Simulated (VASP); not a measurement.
A run of VASP 6.6.1:

INCAR

```
PREC     = Accurate       # precision mode
ENCUT    = 500            # plane-wave cutoff, eV
EDIFF    = 1E-6           # SCF threshold, eV
ISMEAR   = 0              # smearing method
SIGMA    = 0.05           # smearing width, eV
LREAL    = F              # projectors in reciprocal space
LASPH    = T              # aspherical terms in the spheres
NELM     = 200            # most SCF steps
ALGO     = Normal         # electronic algorithm
ISIF     = 2              # what is computed and relaxed
LWAVE    = F              # write WAVECAR
LCHARG   = F              # write CHGCAR
ISPIN    = 2              # spin polarisation
MAGMOM   = 4.68 -0.46     # initial moments
LORBIT   = 11             # projections on sites
NUPDOWN  = 3.75           # fixed moment
LMAXMIX  = 4              # l up to which the mixer works
LDAU     = T              # DFT+U
LDAUTYPE = 2            
LDAUL    = 2 -1           # shell
LDAUU    = 8 0            # U, eV
LDAUJ    = 0 0          
LDAUPRINT= 1            
GGA      = CA             # functional
NBANDS   = 20             # bands
GGA_COMPAT= F
```

KPOINTS

```
regular mesh
0
Gamma
  6 6 6
```

Contents of POSCAR:

```
MnSe
1.0
    0.0000000000      2.7239995800      2.7239995800
    2.7239995800      0.0000000000      2.7239995800
    2.7239995800      2.7239995800      0.0000000000
Mn Se
1 1
Direct
    0.0000000000      0.0000000000      0.0000000000
    0.5000000000      0.5000000000      0.5000000000
```

Potentials or basis: VASP PAW LDA potentials, release 64 (Mn_pv, Se).

The run is started by

```bash
$ cat potpaw_LDA.64/Mn_pv/POTCAR potpaw_LDA.64/Se/POTCAR > POTCAR
$ mpirun -np 1 vasp_std > vasp.out
```

Hardware: 1 thread of Intel(R) Xeon(R) Processor (Emerald Rapids) (shared host).

**Question.** Estimate the wall time of this run.

**Answer.** Wall time 19 s on 1 thread of Intel(R) Xeon(R) Processor (Emerald Rapids) (shared host), peak memory 0.15 GiB. Counts: scf iterations 14, k points 16.
